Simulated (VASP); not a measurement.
# PtSe2 (P-3m1) in VASP: single point with PBE+D3(BJ)

Aim: the single point of PtSe2 with PBE+D3(BJ).

Program: VASP 6.6.1. These are calculated values, not measurements. Logs are shortened: lines on timing, memory, paths and dates and some standing lists are left out, and cuts for length are marked.

## 1. The cell of the first run

It takes space group P-3m1 (No. 164, trigonal). Conventional cell: a = 3.687 Å, b = 3.687 Å, c = 4.382 Å, α = 90.00°, β = 90.00°, γ = 120.00°. Pt (site symmetry -3m) has 6 Se at 2.47 Å within 3.3 Å. Se (site symmetry 3m) has 3 Pt at 2.47 Å and 6 Se at 2.83 to 3.29 Å within 3.3 Å.

## 2. Single point, PBE+D3(BJ)

File INCAR:

```
PREC = Accurate ; ENCUT = 500
EDIFF = 1E-6 ; ISMEAR = -1
SIGMA = 0.15 ; LREAL = F
LASPH = T ; NELM = 120
ALGO = Normal ; ISIF = 2
LWAVE = F ; LCHARG = F
GGA = PE ; IVDW = 12
NBANDS = 18 ; ISYM = 0
GGA_COMPAT = F
```

File KPOINTS:

```
Automatic mesh
0
Gamma
  12 12 10
  0.5 0.5 0.5
```

File POSCAR:

```
PtSe2
1.0
    3.6873008439      0.0000000000      0.0000000000
   -1.8436504220      3.1932962022      0.0000000000
    0.0000000000      0.0000000000      4.3822568083
Pt Se
1 2
Direct
    0.0000000000      0.0000000000      0.0000000000
    0.3333333333      0.6666666667      0.2865482907
    0.6666666667      0.3333333333      0.7134517093
```

Potentials or basis: VASP PAW PBE potentials, release 64 (Pt, Se).

The run is started by

```console
> cat potpaw_PBE.64/Pt/POTCAR potpaw_PBE.64/Se/POTCAR > POTCAR
> mpirun -np 1 vasp_std > vasp.out
```

OUTCAR:

```text
PREC = Accurate
   ENCUT = 500
   EDIFF = 1E-6
   ISMEAR = -1
   LREAL = F
   LASPH = T
   NELM = 120
   ISIF = 2
   GGA = PE
   IVDW = 12
   ISYM = 0
 IVDW          = 12

 ion  position               nearest neighbor table
   1  0.000  0.000  0.000-   2 2.47   3 2.47   3 2.47   2 2.47   3 2.47   2 2.47
   2  0.333  0.667  0.287-   1 2.47   1 2.47   1 2.47
   3  0.667  0.333  0.713-   1 2.47   1 2.47   1 2.47

IMPORTANT INFORMATION: All symmetrisations will be switched off!
NOSYMM: (Re-)initialisation of all symmetry stuff for point group C_1.

----------------------------------------------------------------------------------------

                                     Primitive cell

  volume of cell :      51.5995

  direct lattice vectors                    reciprocal lattice vectors
     3.687300844  0.000000000  0.000000000     0.271201088  0.156578021  0.000000000
    -1.843650422  3.193296202  0.000000000     0.000000000  0.313156042  0.000000000
     0.000000000  0.000000000  4.382256808     0.000000000  0.000000000  0.228192925

  length of vectors
     3.687300844  3.687300844  4.382256808     0.313156042  0.313156042  0.228192925

  position of ions in fractional coordinates (direct lattice)
     0.000000000  0.000000000  0.000000000
     0.333333333  0.666666667  0.286548291
     0.666666667  0.333333333  0.713451709

  ion indices of the primitive-cell ions
   primitive index   ion index
                 1           1
                 2           2
                 3           3

----------------------------------------------------------------------------------------

 KPOINTS: Automatic mesh

Automatic generation of k-mesh.
 Grid dimensions read from file:
 generate k-points for:   12   12   10

 Generating k-lattice:

  Cartesian coordinates                     Fractional coordinates (reciprocal lattice)
     0.022600091  0.013048168  0.000000000     0.083333333  0.000000000  0.000000000
     0.000000000  0.026096337  0.000000000     0.000000000  0.083333333  0.000000000
     0.000000000  0.000000000  0.022819293     0.000000000  0.000000000  0.100000000

  Length of vectors
     0.026096337  0.026096337  0.022819293

  Shift w.r.t. Gamma in fractional coordinates (k-lattice)
     0.500000000  0.500000000  0.500000000

 Subroutine IBZKPT returns following result:
 ===========================================

 Found   2160 irreducible k-points:

 Following reciprocal coordinates:
            Coordinates               Weight
  0.041667  0.041667  0.050000      2.000000
 -0.041667  0.083333  0.050000      2.000000
 -0.083333  0.041667  0.050000      2.000000
 -0.041667 -0.041667  0.050000      2.000000
  0.041667 -0.083333  0.050000      2.000000
  0.083333 -0.041667  0.050000      2.000000
[... 16 lines left out ...]
  0.041667 -0.250000  0.050000      2.000000
  0.250000 -0.208333  0.050000      2.000000
 [... further k-points ...]
   k-points           NKPTS =   2160   k-points in BZ     NKDIM =   2160   number of bands    NBANDS=     18
   number of dos      NEDOS =    301   number of ions     NIONS =      3
   total plane-waves  NPLWV =  25088
   dimension x,y,z NGX =    28 NGY =   28 NGZ =   32
   dimension x,y,z NGXF=    56 NGYF=   56 NGZF=   64
   ions per type =               1   2
   NGX,Y,Z   is equivalent  to a cutoff of  12.62, 12.62, 12.14 a.u.
   NGXF,Y,Z  is equivalent  to a cutoff of  25.25, 25.25, 24.28 a.u.
 SYSTEM =  unknown system
   PREC   = accura    normal or accurate (medium, high low for compatibility)
   ISTART =      0    job   : 0-new  1-cont  2-samecut
   ICHARG =      2    charge: 1-file 2-atom 10-const
   ISPIN  =      1    spin polarized calculation?
   LNONCOLLINEAR =      F non collinear calculations
   LSORBIT =      F    spin-orbit coupling
   LASPH  =      T    aspherical Exc in radial PAW
   ENCUT  =  500.0 eV  36.75 Ry    6.06 a.u.   6.72  6.72  7.99*2*pi/ulx,y,z
   NELM   =    120;   NELMIN=  2; NELMDL= -5     # of ELM steps
   EDIFF  = 0.1E-05   stopping-criterion for ELM
   LREAL  =      F    real-space projection
   EDIFFG = 0.1E-04   stopping-criterion for IOM
   NSW    =      0    number of steps for IOM
   IBRION =     -1    ionic relax: 0-MD 1-quasi-New 2-CG
   NFREE  =      0    steps in history (QN), initial steepest desc. (CG)
   ISIF   =      2    stress and relaxation
   ISYM   =      0    0-nonsym 1-usesym 2-fastsym
   POTIM  = 0.5000    time-step for ionic-motion
   TEBEG  =    0.0;   TEEND  =   0.0 temperature during run
   PSTRESS=    0.0 pullay stress
   NELECT =      22.0000    total number of electrons
   NUPDOWN=      -1.0000    fix difference up-down
   EMIN   =  10.00;   EMAX   =-10.00  energy-range for DOS
   EFERMI =   0.00;   METHOD = LEGACY
   ISMEAR =    -1;   SIGMA  =   0.15  broadening in eV -4-tet -1-fermi 0-gaus
   EFERMI_NEDOS =   21; number of points for ismear=-14 and -15
   IALGO  =     38    algorithm
   IMIX   =      4    mixing-type and parameters
     AMIX     =   0.40;   BMIX     =  1.00
     AMIX_MAG =   1.60;   BMIX_MAG =  1.00
  volume/ion in A,a.u.               =      17.20       116.07
  Fermi-wavevector in a.u.,A,eV,Ry     =   1.232160  2.328445 20.656622  1.518219
  Thomas-Fermi vector in A             =   2.366941
   LORBIT       =      0    0 simple, 1 ext, 2 COOP (PROOUT), +10 PAW based schemes
   GGA     = PE    functional components
   LHFCALC =     F    Hartree Fock is set to
   AEXX    =    0.0000 exact exchange contribution
   IVDW    =    12    specifies the selected vdW correction
   LEPSILON=     F    determine dielectric tensor
   LRPA    =     F    only Hartree local field effects (RPA)
 non-spin polarized calculation
  energy-cutoff  :      500.00
  volume of cell :       51.60
 maximum number of plane-waves:      1327
   NGX = 13   NGY = 13   NGZ = 15

 number of electron      21.9999999 magnetization

 Free energy of the ion-electron system (eV)
  ---------------------------------------------------
  ext. energy  EPLUGINS =         0.00000000
  ---------------------------------------------------
  free energy    TOTEN  =       -13.69446940 eV

  energy without entropy =      -13.64313785  energy(sigma->0) =      -13.66880363

 E-fermi :   8.5590     XC(G=0): -11.6061

 val. band max:        8.5501557169   @ k =   0.0417  -0.1250  -0.2500
 cond. band min:       8.5644558236   @ k =   0.0833  -0.0417   0.2500
 fundamental gap:      0.0143001067
 Fermi energy:         8.5589594247

 k-point     1 :       0.0417    0.0417    0.0500
  band No.  band energies     occupation
      1      -8.1449      2.00000
      2      -3.8380      2.00000
      3       0.8208      2.00000
      4       1.8047      2.00000
      5       1.8799      2.00000
      6       4.4282      2.00000
[... 10 lines left out ...]
     17      16.0301      0.00000
     18      19.5374      0.00000

 k-point     2 :      -0.0417    0.0833    0.0500
  band No.  band energies     occupation
      1      -8.1449      2.00000
      2      -3.8380      2.00000
      3       0.8208      2.00000
      4       1.8047      2.00000
      5       1.8799      2.00000
      6       4.4282      2.00000
[... 10 lines left out ...]
     17      16.0301      0.00000
     18      19.5374      0.00000

 k-point     3 :      -0.0833    0.0417    0.0500
  band No.  band energies     occupation
      1      -8.1449      2.00000
      2      -3.8380      2.00000
      3       0.8208      2.00000
      4       1.8047      2.00000
      5       1.8799      2.00000
      6       4.4282      2.00000
[... 10 lines left out ...]
     17      16.0301      0.00000
     18      19.5374      0.00000

 k-point     4 :      -0.0417   -0.0417    0.0500
  band No.  band energies     occupation
      1      -8.1449      2.00000
      2      -3.8380      2.00000
      3       0.8208      2.00000
      4       1.8047      2.00000
      5       1.8799      2.00000
      6       4.4282      2.00000
[... 10 lines left out ...]
     17      16.0301      0.00000
     18      19.5374      0.00000

 k-point     5 :       0.0417   -0.0833    0.0500
  band No.  band energies     occupation
      1      -8.1449      2.00000
      2      -3.8380      2.00000
      3       0.8208      2.00000
      4       1.8047      2.00000
      5       1.8799      2.00000
      6       4.4282      2.00000
[... 10 lines left out ...]
     17      16.0301      0.00000
     18      19.5374      0.00000

 k-point     6 :       0.0833   -0.0417    0.0500
  band No.  band energies     occupation
      1      -8.1449      2.00000
      2      -3.8380      2.00000
      3       0.8208      2.00000
      4       1.8047      2.00000
      5       1.8799      2.00000
      6       4.4282      2.00000
[... 307 lines left out ...]
 k-point    21 :      -0.2500    0.2083    0.0500
  band No.  band energies     occupation
      1      -7.5687      2.00000
      2      -4.3544      2.00000
      3       1.5040      2.00000
      4       2.2090      2.00000
      5       2.4466      2.00000
      6       3.5896      2.00000
[... 10 lines left out ...]
     17      16.6660      0.00000
     18      17.1862      0.00000

 k-point    22 :      -0.2083   -0.0417    0.0500
  band No.  band energies     occupation
      1      -7.5791      2.00000
      2      -4.3008      2.00000
      3       1.3093      2.00000
      4       2.1017      2.00000
      5       2.5609      2.00000
      6       3.2597      2.00000
[... 10 lines left out ...]
     17      17.4341      0.00000
     18      17.8988      0.00000

 k-point    23 :       0.0417   -0.2500    0.0500
  band No.  band energies     occupation
      1      -7.5687      2.00000
      2      -4.3544      2.00000
      3       1.5040      2.00000
      4       2.2090      2.00000
      5       2.4466      2.00000
      6       3.5896      2.00000
[... 10 lines left out ...]
     17      16.6660      0.00000
     18      17.1862      0.00000

 k-point    24 :       0.2500   -0.2083    0.0500
  band No.  band energies     occupation
      1      -7.5791      2.00000
      2      -4.3008      2.00000
      3       1.3093      2.00000
      4       2.1017      2.00000
      5       2.5609      2.00000
      6       3.2597      2.00000
[... 10 lines left out ...]
     17      17.4341      0.00000
     18      17.8989      0.00000

 [... further k-points ...]

------------------------ aborting loop because EDIFF is reached ----------------------------------------

 Edisp (eV)   -1.69925

 E8    (eV) :    -0.7295

  FORCE on cell =-STRESS in cart. coord.  units (eV):
  Direction    XX          YY          ZZ          XY          YZ          ZX
  --------------------------------------------------------------------------------------
  -------------------------------------------------------------------------------------
  Total       4.85326     4.85326     4.82658     0.00000    -0.00000     0.00000
  in kB     150.69481   150.69487   149.86661     0.00004    -0.00001     0.00002
  external pressure =      150.42 kB  Pullay stress =        0.00 kB

 VOLUME and BASIS-vectors are now :
 -----------------------------------------------------------------------------
  energy-cutoff  :      500.00
  volume of cell :       51.60
      direct lattice vectors                 reciprocal lattice vectors
     3.687300844  0.000000000  0.000000000     0.271201088  0.156578021  0.000000000
    -1.843650422  3.193296202  0.000000000     0.000000000  0.313156042  0.000000000
     0.000000000  0.000000000  4.382256808     0.000000000  0.000000000  0.228192925

 POSITION                                       TOTAL-FORCE (eV/Angst)
 -----------------------------------------------------------------------------------
      0.00000      0.00000      0.00000         0.000000      0.000000     -0.000000
     -0.00000      2.12886      1.25573        -0.000000      0.000000      0.017357
      1.84365      1.06443      3.12653         0.000000     -0.000000     -0.017357
 -----------------------------------------------------------------------------------
    total drift:                                0.000000      0.000000     -0.000000

  FREE ENERGIE OF THE ION-ELECTRON SYSTEM (eV)
  ---------------------------------------------------
  free  energy   TOTEN  =       -15.3937240467 eV

  energy  without entropy=      -15.3423924955  energy(sigma->0) =      -15.36805827
```

It took 32 min on 1 thread of Oxide Virtual Turin-like, shared host; peak memory 1.7 GiB.

Results:

```
Free energy                : -15.3937 eV
Pressure                   : 15.0 GPa
Largest force              : 0.017 eV/Å
Band gap on the k mesh     : zero (bands 11 and 12 overlap by 0.67 eV)
Dispersion energy per atom : -0.566 eV
```

Forces on the atoms (eV/Å):
```
Pt   0.000  0.000  0.000
Se   0.000  0.000  0.017
Se   0.000  0.000 -0.017
```

Caveat: the cell stands under pressure; spin-orbit coupling is left out, which moves the levels of the heavy elements.
